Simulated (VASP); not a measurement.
# Sc2Si3Se (P-3m1) in VASP: further runs

Sc2Si3Se is run at these levels: PBE; tasks: single point, relaxation of cell and atoms.

All numbers are computed with VASP 6.6.1; they aren't measurements. Logs are shortened: lines on timing, memory, paths and dates and some standing lists are left out, and cuts for length are marked.

### 1 The cell of the first run

The structure is trigonal, space group P-3m1 (No. 164). The conventional cell has a = 4.008 Å, b = 4.008 Å, c = 7.730 Å, α = 90.00°, β = 90.00°, γ = 120.00°. Sc (site symmetry 3m) has 1 Se at 1.73 Å and 1 Si at 2.14 Å within 2.3 Å. Si (site symmetry 3m) has 3 Se at 2.34 Å and 3 Si at 2.41 Å and 6 Sc at 2.70 to 3.10 Å within 3.2 Å. Within 2.8 Å of Si (site symmetry -3m) lie 2 Sc at 2.14 Å. Se (site symmetry -3m) has 2 Sc at 1.73 Å and 6 Si at 2.34 Å within 2.4 Å.

The cell was generated, and may not be a known phase.

### 2 Single point, PBE

The input, INCAR:

```
SYSTEM = Sc2Si3Se
ALGO = Normal
EDIFF = 1E-6
ENCUT = 520
GGA = PE
ISIF = 2
ISMEAR = 0
LASPH = .TRUE.
LCHARG = .TRUE.
LELF = .TRUE.
LREAL = .FALSE.
LVHAR = .TRUE.
LWAVE = .FALSE.
NBANDS = 29
NELM = 80
PREC = Accurate
SIGMA = 0.1
```

The input, KPOINTS:

```
k-points
0
G
  6 6 2
  0 0 0
```

The input, POSCAR:

```
Sc2Si3Se
1.0
    4.0084700600      0.0000000000      0.0000000000
   -2.0042350300      3.4714369000      0.0000000000
    0.0000000000      0.0000000000      7.7304052100
Sc Si Se
2 3 1
Direct
    0.0000000000      0.0000000000      0.2233981700
    0.0000000000      0.0000000000      0.7766018300
    0.3333333300      0.6666666700      0.0438763200
    0.6666666700      0.3333333300      0.9561236800
    0.0000000000      0.0000000000      0.5000000000
    0.0000000000      0.0000000000      0.0000000000
```

Potentials or basis: VASP PAW PBE potentials, release 64 (Sc_sv, Si, Se).

On the command line:

```bash
> cat potpaw_PBE.64/Sc_sv/POTCAR potpaw_PBE.64/Si/POTCAR potpaw_PBE.64/Se/POTCAR > POTCAR
> mpirun -np 1 vasp_std > vasp.out
```

OUTCAR:

```text
SYSTEM = Sc2Si3Se
   EDIFF = 1E-6
   ENCUT = 520
   GGA = PE
   ISIF = 2
   ISMEAR = 0
   LASPH = .TRUE.
   LREAL = .FALSE.
   NELM = 80
   PREC = Accurate

 ion  position               nearest neighbor table
   1  0.000  0.000  0.223-   6 1.73   5 2.14   3 2.70   3 2.70   3 2.70   4 3.10   4 3.10   4 3.10

   2  0.000  0.000  0.777-   6 1.73   5 2.14   4 2.70   4 2.70   4 2.70   3 3.10   3 3.10   3 3.10

   3  0.333  0.667  0.044-   6 2.34   6 2.34   6 2.34   4 2.41   4 2.41   4 2.41   1 2.70   1 2.70
                             1 2.70   2 3.10   2 3.10   2 3.10
   4  0.667  0.333  0.956-   6 2.34   6 2.34   6 2.34   3 2.41   3 2.41   3 2.41   2 2.70   2 2.70
                             2 2.70   1 3.10   1 3.10   1 3.10
   5  0.000  0.000  0.500-   1 2.14   2 2.14
   6  0.000  0.000  0.000-   1 1.73   2 1.73   3 2.34   4 2.34   3 2.34   4 2.34   4 2.34   3 2.34

  LATTYP: Found a hexagonal cell.
 ALAT       =     4.0084700600
 C/A-ratio  =     1.9285176375

  Lattice vectors:

 A1 = (   4.0084700600,   0.0000000000,   0.0000000000)
 A2 = (  -2.0042350300,   3.4714369000,   0.0000000000)
 A3 = (   0.0000000000,   0.0000000000,   7.7304052100)

Analysis of symmetry for initial positions (statically):
=====================================================================
 Subroutine PRICEL returns:
 Original cell was already a primitive cell.

 Routine SETGRP: Setting up the symmetry group for a
 hexagonal supercell.

 Subroutine GETGRP returns: Found 12 space group operations
 (whereof 12 operations were pure point group operations)
 out of a pool of 24 trial point group operations.

The static configuration has the point symmetry D_3d.

Analysis of symmetry for dynamics (positions and initial velocities):
=====================================================================
 Subroutine PRICEL returns:
 Original cell was already a primitive cell.

 Routine SETGRP: Setting up the symmetry group for a
 hexagonal supercell.

 Subroutine GETGRP returns: Found 12 space group operations
 (whereof 12 operations were pure point group operations)
 out of a pool of 24 trial point group operations.

The dynamic configuration has the point symmetry D_3d.

 Subroutine INISYM returns: Found 12 space group operations
 (whereof 12 operations are pure point group operations),
 and found     1 'primitive' translations

----------------------------------------------------------------------------------------

                                     Primitive cell

  volume of cell :     107.5698

  direct lattice vectors                    reciprocal lattice vectors
     4.008470060  0.000000000  0.000000000     0.249471740  0.144032576  0.000000000
    -2.004235030  3.471436900  0.000000000     0.000000000  0.288065153  0.000000000
     0.000000000  0.000000000  7.730405210     0.000000000  0.000000000  0.129359325

  length of vectors
     4.008470060  4.008470058  7.730405210     0.288065152  0.288065153  0.129359325

  position of ions in fractional coordinates (direct lattice)
     0.000000000  0.000000000  0.223398170
     0.000000000  0.000000000  0.776601830
     0.333333330  0.666666670  0.043876320
     0.666666670  0.333333330  0.956123680
     0.000000000  0.000000000  0.500000000
     0.000000000  0.000000000  0.000000000

  ion indices of the primitive-cell ions
   primitive index   ion index
                 1           1
                 2           2
                 3           3
                 4           4
                 5           5
                 6           6

----------------------------------------------------------------------------------------

 KPOINTS: k-points

Automatic generation of k-mesh.
 Grid dimensions read from file:
 generate k-points for:    6    6    2

 Generating k-lattice:

  Cartesian coordinates                     Fractional coordinates (reciprocal lattice)
     0.041578623  0.024005429  0.000000000     0.166666667 -0.000000000  0.000000000
     0.000000000  0.048010859  0.000000000     0.000000000  0.166666667  0.000000000
     0.000000000  0.000000000  0.064679663     0.000000000  0.000000000  0.500000000

  Length of vectors
     0.048010859  0.048010859  0.064679663

  Shift w.r.t. Gamma in fractional coordinates (k-lattice)
     0.000000000  0.000000000  0.000000000

 Subroutine IBZKPT returns following result:
 ===========================================

 Found     14 irreducible k-points:

 Following reciprocal coordinates:
            Coordinates               Weight
  0.000000  0.000000  0.000000      1.000000
  0.166667  0.000000  0.000000      6.000000
  0.333333 -0.000000  0.000000      6.000000
  0.500000  0.000000  0.000000      3.000000
  0.166667  0.166667  0.000000      6.000000
  0.333333  0.166667  0.000000     12.000000
  0.333333  0.333333  0.000000      2.000000
  0.000000  0.000000  0.500000      1.000000
  0.166667  0.000000  0.500000      6.000000
  0.333333 -0.000000  0.500000      6.000000
  0.500000  0.000000  0.500000      3.000000
  0.166667  0.166667  0.500000      6.000000
  0.333333  0.166667  0.500000     12.000000
  0.333333  0.333333  0.500000      2.000000
   k-points           NKPTS =     14   k-points in BZ     NKDIM =     14   number of bands    NBANDS=     29
   number of dos      NEDOS =    301   number of ions     NIONS =      6
   total plane-waves  NPLWV =  54000
   dimension x,y,z NGX =    30 NGY =   30 NGZ =   60
   dimension x,y,z NGXF=    60 NGYF=   60 NGZF=  120
   ions per type =               2   3   1
   NGX,Y,Z   is equivalent  to a cutoff of  12.44, 12.44, 12.90 a.u.
   NGXF,Y,Z  is equivalent  to a cutoff of  24.88, 24.88, 25.81 a.u.
 SYSTEM =  Sc2Si3Se
   PREC   = accura    normal or accurate (medium, high low for compatibility)
   ISTART =      0    job   : 0-new  1-cont  2-samecut
   ICHARG =      2    charge: 1-file 2-atom 10-const
   ISPIN  =      1    spin polarized calculation?
   LNONCOLLINEAR =      F non collinear calculations
   LSORBIT =      F    spin-orbit coupling
   LASPH  =      T    aspherical Exc in radial PAW
   ENCUT  =  520.0 eV  38.22 Ry    6.18 a.u.   7.45  7.45 14.37*2*pi/ulx,y,z
   NELM   =     80;   NELMIN=  2; NELMDL= -5     # of ELM steps
   EDIFF  = 0.1E-05   stopping-criterion for ELM
   LREAL  =      F    real-space projection
   EDIFFG = 0.1E-04   stopping-criterion for IOM
   NSW    =      0    number of steps for IOM
   IBRION =     -1    ionic relax: 0-MD 1-quasi-New 2-CG
   NFREE  =      0    steps in history (QN), initial steepest desc. (CG)
   ISIF   =      2    stress and relaxation
   ISYM   =      2    0-nonsym 1-usesym 2-fastsym
   POTIM  = 0.5000    time-step for ionic-motion
   TEBEG  =    0.0;   TEEND  =   0.0 temperature during run
   PSTRESS=    0.0 pullay stress
   NELECT =      40.0000    total number of electrons
   NUPDOWN=      -1.0000    fix difference up-down
   EMIN   =  10.00;   EMAX   =-10.00  energy-range for DOS
   EFERMI =   0.00;   METHOD = LEGACY
   ISMEAR =     0;   SIGMA  =   0.10  broadening in eV -4-tet -1-fermi 0-gaus
   EFERMI_NEDOS =   21; number of points for ismear=-14 and -15
   IALGO  =     38    algorithm
   IMIX   =      4    mixing-type and parameters
     AMIX     =   0.40;   BMIX     =  1.00
     AMIX_MAG =   1.60;   BMIX_MAG =  1.00
  volume/ion in A,a.u.               =      17.93       120.99
  Fermi-wavevector in a.u.,A,eV,Ry     =   1.177239  2.224660 18.856212  1.385892
  Thomas-Fermi vector in A             =   2.313589
   LORBIT       =      0    0 simple, 1 ext, 2 COOP (PROOUT), +10 PAW based schemes
   GGA     = PE    functional components
   LHFCALC =     F    Hartree Fock is set to
   AEXX    =    0.0000 exact exchange contribution
   IVDW    =     0    specifies the selected vdW correction
   LEPSILON=     F    determine dielectric tensor
   LRPA    =     F    only Hartree local field effects (RPA)
 non-spin polarized calculation
 Gauss-broadening in eV      SIGMA  =   0.10
  energy-cutoff  :      520.00
  volume of cell :      107.57
 maximum number of plane-waves:      2928
 NGX is ok and might be reduce to    30

 number of electron      39.9999993 magnetization

 Free energy of the ion-electron system (eV)
  ---------------------------------------------------
  ext. energy  EPLUGINS =         0.00000000
  ---------------------------------------------------
  free energy    TOTEN  =        -7.71782774 eV

  energy without entropy =       -7.70740312  energy(sigma->0) =       -7.71261543

 E-fermi :   6.5453     XC(G=0): -10.0940

 val. band max:        6.4981535450   @ k =   0.3333  -0.0000   0.0000
 cond. band min:       6.6340306546   @ k =   0.1667   0.0000   0.0000
 fundamental gap:      0.1358771096
 Fermi energy:         6.5453385053

 k-point     1 :       0.0000    0.0000    0.0000
  band No.  band energies     occupation
      1     -42.0911      2.00000
      2     -42.0641      2.00000
      3     -22.7889      2.00000
      4     -22.3397      2.00000
      5     -20.5325      2.00000
      6     -20.5325      2.00000
[... 21 lines left out ...]
     28       9.6417      0.00000
     29      10.4505      0.00000

 k-point     2 :       0.1667    0.0000    0.0000
  band No.  band energies     occupation
      1     -42.0903      2.00000
      2     -42.0632      2.00000
      3     -22.7804      2.00000
      4     -22.3380      2.00000
      5     -20.5497      2.00000
      6     -20.5364      2.00000
[... 21 lines left out ...]
     28       9.8288      0.00000
     29      10.9152      0.00000

 k-point     3 :       0.3333   -0.0000    0.0000
  band No.  band energies     occupation
      1     -42.0887      2.00000
      2     -42.0613      2.00000
      3     -22.7636      2.00000
      4     -22.3347      2.00000
      5     -20.5839      2.00000
      6     -20.5442      2.00000
[... 318 lines left out ...]
      5     -20.5912      2.00000
      6     -20.5565      2.00000
[... 21 lines left out ...]
     28       9.7042      0.00000
     29      10.7656      0.00000

 k-point    14 :       0.3333    0.3333    0.5000
  band No.  band energies     occupation
      1     -42.0888      2.00000
      2     -42.0586      2.00000
      3     -22.7312      2.00000
      4     -22.3545      2.00000
      5     -20.5791      2.00000
      6     -20.5791      2.00000
[... 21 lines left out ...]
     28       9.5109      0.00000
     29      10.3612      0.00000

------------------------ aborting loop because EDIFF is reached ----------------------------------------

  FORCE on cell =-STRESS in cart. coord.  units (eV):
  Direction    XX          YY          ZZ          XY          YZ          ZX
  --------------------------------------------------------------------------------------
  -------------------------------------------------------------------------------------
  Total       16.0374204     16.0374204    133.4272598      0.0000000      0.0000000     -0.0000000
  in kB      238.8663189    238.8663186   1987.3070379      0.0000000      0.0000000     -0.0000000
  external PRESSURE =     821.6798918 kB  Pullay stress =       0.0000000 kB

 VOLUME and BASIS-vectors are now :
 -----------------------------------------------------------------------------
  energy-cutoff  :      520.00
  volume of cell :      107.57
      direct lattice vectors                 reciprocal lattice vectors
     4.008470060  0.000000000  0.000000000     0.249471740  0.144032576  0.000000000
    -2.004235030  3.471436900  0.000000000     0.000000000  0.288065153  0.000000000
     0.000000000  0.000000000  7.730405210     0.000000000  0.000000000  0.129359325

 POSITION                                       TOTAL-FORCE (eV/Angst)
 -----------------------------------------------------------------------------------
      0.00000      0.00000      1.72696         0.000000      0.000000     28.507900
      0.00000      0.00000      6.00345         0.000000     -0.000000    -28.507900
     -0.00000      2.31429      0.33918         0.000000     -0.000000      0.655737
      2.00424      1.15715      7.39122        -0.000000      0.000000     -0.655737
      0.00000      0.00000      3.86520         0.000000      0.000000     -0.000000
      0.00000      0.00000      0.00000         0.000000      0.000000     -0.000000
 -----------------------------------------------------------------------------------
    total drift:                                0.000000     -0.000000     -0.000000

  FREE ENERGIE OF THE ION-ELECTRON SYSTEM (eV)
  ---------------------------------------------------
  free  energy   TOTEN  =        -7.7178277373 eV

  energy  without entropy=       -7.7074031244  energy(sigma->0) =       -7.71261543
```

It took 25 s on 1 thread of Intel Xeon 6975P-C (Granite Rapids), shared host; peak memory 0.23 GiB.

Results:

```
Free energy            : -7.7178 eV
Pressure               : 82.2 GPa
Largest force          : 28.508 eV/Å
Band gap on the k mesh : zero (bands 20 and 21 overlap by 0.98 eV)
```

Forces in eV/Å, atoms in the order of the input:
```
Sc    0.000   0.000  28.508
Sc    0.000   0.000 -28.508
Si    0.000   0.000   0.656
Si    0.000   0.000  -0.656
Si    0.000   0.000   0.000
Se    0.000   0.000   0.000
```

Stress tensor (GPa, compression positive):
```
 23.89   0.00   0.00
  0.00  23.89   0.00
  0.00   0.00 198.73
```

Caveat: the k points lie up to 0.41 Å⁻¹ apart, too coarse for converged energies and pressures of a metal; atoms lie so close that the PAW spheres overlap strongly, which falsifies energies and pressures; forces of over 1 eV/Å act on the atoms, so gaps and moduli don't describe the material at rest.

### 3 Single point, PBE

This run uses another cell than the first one, of 20.69 Å³/atom.

The input, INCAR:

```
PREC     = Accurate       # precision mode
ENCUT    = 520            # plane-wave cutoff, eV
EDIFF    = 1E-7           # SCF threshold, eV
ISMEAR   = 0              # smearing method
SIGMA    = 0.1            # smearing width, eV
LREAL    = False          # projectors in reciprocal space
LASPH    = True           # aspherical terms in the spheres
NELM     = 60             # most SCF steps
ALGO     = Normal         # electronic algorithm
ISIF     = 2              # what is computed and relaxed
LWAVE    = False          # write WAVECAR
LCHARG   = False          # write CHGCAR
GGA      = PE             # functional
NBANDS   = 29             # bands
```

The input, KPOINTS:

```
regular mesh
0
Gamma
  6 6 2
```

The input, POSCAR:

```
Sc2Si3Se
1.0
    3.3062242142      0.0000000000      0.0000000000
   -1.6531121071      2.8632741601      0.0000000000
    0.0000000000      0.0000000000     13.1129108495
Sc Si Se
2 3 1
Direct
    0.0000000000      0.0000000000      0.2952170451
    0.0000000000      0.0000000000      0.7047829549
    0.3333333333      0.6666666667      0.1368050110
    0.6666666667      0.3333333333      0.8631949890
    0.0000000000      0.0000000000      0.5000000000
    0.0000000000      0.0000000000      0.0000000000
```

Potentials or basis: VASP PAW PBE potentials, release 64 (Sc_sv, Si, Se).

On the command line:

```bash
> cat potpaw_PBE.64/Sc_sv/POTCAR potpaw_PBE.64/Si/POTCAR potpaw_PBE.64/Se/POTCAR > POTCAR
> mpirun -np 1 vasp_std > vasp.out
```

Run time: 39 s. Hardware: 1 thread of Intel Xeon 6975P-C (Granite Rapids), shared host; peak memory 0.27 GiB.

Results (log left out):

* Free energy: -30.7602 eV
* Pressure: 0.1 GPa
* Largest force: 0.011 eV/Å
* Band gap on the k mesh: zero (bands 20 and 21 overlap by 1.84 eV)

Forces on the atoms (eV/Å):
```
Sc   0.000  0.000  0.007
Sc   0.000  0.000 -0.007
Si   0.000  0.000 -0.011
Si   0.000  0.000  0.011
Si   0.000  0.000  0.000
Se   0.000  0.000  0.000
```

Stress tensor (GPa, compression positive):
```
0.05 0.00 0.00
0.00 0.05 0.00
0.00 0.00 0.21
```

Levels at points of the mesh, in eV from the Fermi level:
| k point | band 18 | band 19 | band 20 | band 21 | band 22 | band 23 |
| --- | --- | --- | --- | --- | --- | --- |
| (0.00, 0.00, 0.00) | -0.45 | 1.30 | 1.30 | 1.35 | 1.35 | 1.81 |
| (0.50, 0.00, 0.00) | -1.60 | -1.12 | -0.35 | -0.11 | 0.37 | 0.90 |
| (0.00, 0.00, 0.50) | -0.69 | 1.30 | 1.30 | 1.35 | 1.35 | 1.89 |
| (0.50, 0.00, 0.50) | -1.25 | -1.12 | -0.50 | -0.05 | 0.32 | 0.83 |

Caveat: the k points lie up to 0.37 Å⁻¹ apart, too coarse for converged energies and pressures of a metal.

### 4 Relaxation of cell and atoms, PBE

The input, INCAR:

```
SYSTEM = Sc2Si3Se
PREC = Accurate
ENCUT = 600
EDIFF = 1E-7
ISMEAR = 0
SIGMA = 0.1
LREAL = .False.
LASPH = .True.
NELM = 60
ALGO = Normal
ISIF = 3
LWAVE = .False.
LCHARG = .False.
GGA = PE
IBRION = 2
NSW = 90
EDIFFG = -0.04
```

The input, KPOINTS:

```
regular mesh
0
Gamma
  6 6 2
  0 0 0
```

The input, POSCAR:

```
Sc2Si3Se
1.0
    4.0084700600      0.0000000000      0.0000000000
   -2.0042350300      3.4714369000      0.0000000000
    0.0000000000      0.0000000000      7.7304052100
Sc Si Se
2 3 1
Direct
    0.0000000000      0.0000000000      0.2233981700
    0.0000000000      0.0000000000      0.7766018300
    0.3333333300      0.6666666700      0.0438763200
    0.6666666700      0.3333333300      0.9561236800
    0.0000000000      0.0000000000      0.5000000000
    0.0000000000      0.0000000000      0.0000000000
```

On the command line:

```bash
> cat potpaw_PBE.64/Sc_sv/POTCAR potpaw_PBE.64/Si/POTCAR potpaw_PBE.64/Se/POTCAR > POTCAR
> mpirun -np 1 vasp_std > vasp.out
```

It took 20 min on 1 thread of Intel Xeon 6975P-C (Granite Rapids), shared host; peak memory 0.29 GiB.

It converged, with:

| Quantity | Value |
| --- | --- |
| Free energy | -30.7131 eV |
| Relaxed volume | 20.71 Å³/atom |
| Relaxed cell | a = 3.316 Å, b = 3.316 Å, c = 13.054 Å, α = 90.00°, β = 90.00°, γ = 120.00° |
| Space group after relaxing (to 0.1 Å) | P-3m1 (No. 164) |
| Pressure after relaxing | 0.2 GPa |
| Largest force after relaxing | 0.035 eV/Å |
| Band gap on the k mesh | zero (bands 20 and 21 overlap by 1.82 eV) |

Forces on the atoms (eV/Å):
```
Sc   0.000  0.000  0.035
Sc   0.000  0.000 -0.035
Si   0.000  0.000  0.026
Si   0.000  0.000 -0.026
Si   0.000  0.000  0.000
Se   0.000  0.000  0.000
```

Stress tensor (GPa, compression positive):
```
0.09 0.00 0.00
0.00 0.09 0.00
0.00 0.00 0.27
```

Final structure:
```
Sc Si Se
1.0
     3.31556    0.00000    0.00000
    -1.65778    2.87136    0.00000
     0.00000    0.00000   13.05414
Sc Si Se
2 3 1
Direct
  0.00000 0.00000 0.29442
  0.00000 0.00000 0.70558
  0.33333 0.66667 0.13654
  0.66667 0.33333 0.86346
  0.00000 0.00000 0.50000
  0.00000 0.00000 0.00000
```

Levels at points of the mesh, in eV from the Fermi level:
```csv
k point,band 16,band 17,band 18,band 19,band 20,band 21,band 22,band 23,band 24
"(0.00, 0.00, 0.00)",-0.83,-0.83,-0.40,1.27,1.27,1.34,1.34,1.82,2.41
"(0.50, 0.00, 0.00)",-3.06,-2.82,-1.59,-1.12,-0.35,-0.09,0.38,0.85,1.19
"(0.00, 0.00, 0.50)",-0.83,-0.83,-0.63,1.28,1.28,1.33,1.33,1.91,2.31
"(0.50, 0.00, 0.50)",-3.12,-2.82,-1.24,-1.12,-0.49,-0.03,0.33,0.78,0.97
```

Caveat: the k points lie up to 0.36 Å⁻¹ apart in the final cell, too coarse for converged energies and pressures of a metal; the volume moved by over 15 % at a fixed basis, so the end points are rough.

[end of part 1 of 2]

The gap in the log of VASP goes by the Fermi energy; the results here count the filled bands.